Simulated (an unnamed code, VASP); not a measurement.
## Ca2Al2O: VASP beside the unnamed code

```xyz
5
Lattice="3.7692 0.0000 0.0000 -1.8846 3.2642 0.0000 0.0000 0.0000 6.6554" Properties=species:S:1:pos:R:3 pbc="T T T"
Ca    0.0000    2.1761    1.4027
Ca    1.8846    1.0881    5.2527
Al    0.0000    2.1761    5.8243
Al    1.8846    1.0881    0.8311
O     0.0000    0.0000    3.3277
```

Change from the starting cell: species swapped into the Ce2SeO2 type (P-3m1, No. 164).

Alike in both runs: task relaxation of cell and atoms; functional PBE; k mesh 6 × 6 × 4; occupations gaussian, width 0.1 eV; no spin polarisation.

|  | VASP | unnamed code |
| --- | --- | --- |
| version | VASP 6.6.1 | unnamed code |
| potentials or method | VASP PAW PBE potentials, release 64 (Ca_sv, Al, O), cutoff 600 eV | scalar-relativistic, plane waves, PAW |
| valence electrons in the cell | 32 | 32 |

The unnamed code gave:

```
gap on the k mesh at the Fermi level, each at its own relaxed structure (eV) : none
relaxed volume (Å³/atom)                                                     : 20.06
relaxed length of the cell vector where the two differ most in proportion (Å)              : 9.654
```

Problem. Estimate VASP's values.

Solution. gap on the k mesh at the Fermi level, each at its own relaxed structure (eV): none; relaxed volume (Å³/atom): 19.84; relaxed length of the cell vector where the two differ most in proportion (Å): 9.454.

A gap of «none» marks a metal or a gap that the smearing closes.

Noted on VASP's run: the volume moved by over 15 %.

Wall times: PBE cell relaxation in the unnamed code, 2.4 min on one thread of Intel Xeon at 2.5 GHz (Skylake/Cascade Lake). Each time covers all that its run computed. The hosts were shared with other jobs. The unnamed code was a development build.
